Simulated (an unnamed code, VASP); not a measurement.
Al3Ge2Ru in VASP and in the unnamed code

The input INCAR:

```
ALGO = Normal
EDIFF = 1E-6
EDIFFG = -0.04
ENCUT = 600
GGA = PE
IBRION = 2
ISIF = 3
ISMEAR = 0
LASPH = T
LCHARG = F
LREAL = F
LWAVE = F
NELM = 60
NSW = 90
PREC = Accurate
SIGMA = 0.1
```

KPOINTS

```
k-points
0
Gamma
  6 6 2
```

File POSCAR:

```
Al3Ge2Ru
1.0
    3.2378164000      0.0000000000      0.0000000000
    0.0000000000      3.2378164000      0.0000000000
    0.0000000000      0.0000000000     10.8233970100
Al Ge Ru
3 2 1
Direct
    0.0000000000      0.0000000000      0.0000000000
    0.0000000000      0.0000000000      0.7145522800
    0.0000000000      0.0000000000      0.2854477200
    0.5000000000      0.5000000000      0.8473602500
    0.5000000000      0.5000000000      0.1526397500
    0.5000000000      0.5000000000      0.5000000000
```

Input for the unnamed code:

```yaml
crystal:
  lattice:
    - [3.2378164, 0.0, 0.0]
    - [0.0, 3.2378164, 0.0]
    - [0.0, 0.0, 10.82339701]
  atoms:
    - { symbol: Al, position: [0.0, 0.0, 0.0] }
    - { symbol: Al, position: [0.0, 0.0, 0.71455228] }
    - { symbol: Al, position: [0.0, 0.0, 0.28544772] }
    - { symbol: Ge, position: [0.5, 0.5, 0.84736025] }
    - { symbol: Ge, position: [0.5, 0.5, 0.15263975] }
    - { symbol: Ru, position: [0.5, 0.5, 0.5] }
basis:
  ecutwfc: 420
kpoints:
  mp_grid: { grid: [6, 6, 2] }
hamiltonian:
  xc: pbe
scf:
  occupations: { method: gaussian, width: 0.1 }
  lower_state_search: "off"
output:
  forces: true
  stress: true
  eigenvalues: true
relax:
  adjacent_minimum: "off"
  f_tol: 0.04
  max_steps: 70
  cell: { stress_tol: 0.4 }
```

Change from the starting cell: species swapped into the MgSc3Ru2 type (P4/mmm, No. 123).

Alike in both runs: task relaxation of cell and atoms; functional PBE; k mesh 6 × 6 × 2; occupations gaussian, width 0.1 eV; no spin polarisation.

|  | VASP | unnamed code |
| --- | --- | --- |
| version | VASP 6.6.1 | unnamed code |
| potentials or method | VASP PAW PBE potentials, release 64 (Al, Ge_d, Ru_pv), cutoff 600 eV | scalar-relativistic, plane waves, PAW |
| valence electrons in the cell | 51 | 53 |

|  | VASP | unnamed code | unnamed code less VASP |
| --- | --- | --- | --- |
| gap on the k mesh at the Fermi level, each at its own relaxed structure (eV) | none | none | - |
| relaxed volume (Å³/atom) | 15.82 | 15.87 | +0.044 |
| relaxed length of the cell vector where the two differ most in proportion (Å) | 3.228 | 3.234 | +0.0053 |

A gap of «none» marks a metal or a gap that the smearing closes. VASP's potentials hold 51 valence electrons a cell and the unnamed code's 53, so a difference there can come from the potentials and not from the codes.

Noted on VASP's run: the volume moved by over 15 %.

Cost of the runs:

|  | VASP | unnamed code |
| --- | --- | --- |
| wall time | not given | 39 s |
| run on | 1 core | 1 thread |
| processor | Intel Xeon 8259CL | Arm Neoverse V2 |
| launch command | `mpirun -np 1 vasp_std > vasp.out` | `dft run input.yaml --threads 1 --pin off --max-ram 2560MiB --backend cpu --events-out ev --progress --plain --runs-dir out` |

Each run was timed once on a shared host, so it is rough. The unnamed code's time covers its whole relaxation, of 10 steps. The unnamed code was a development build. These times show the scale of the cost.
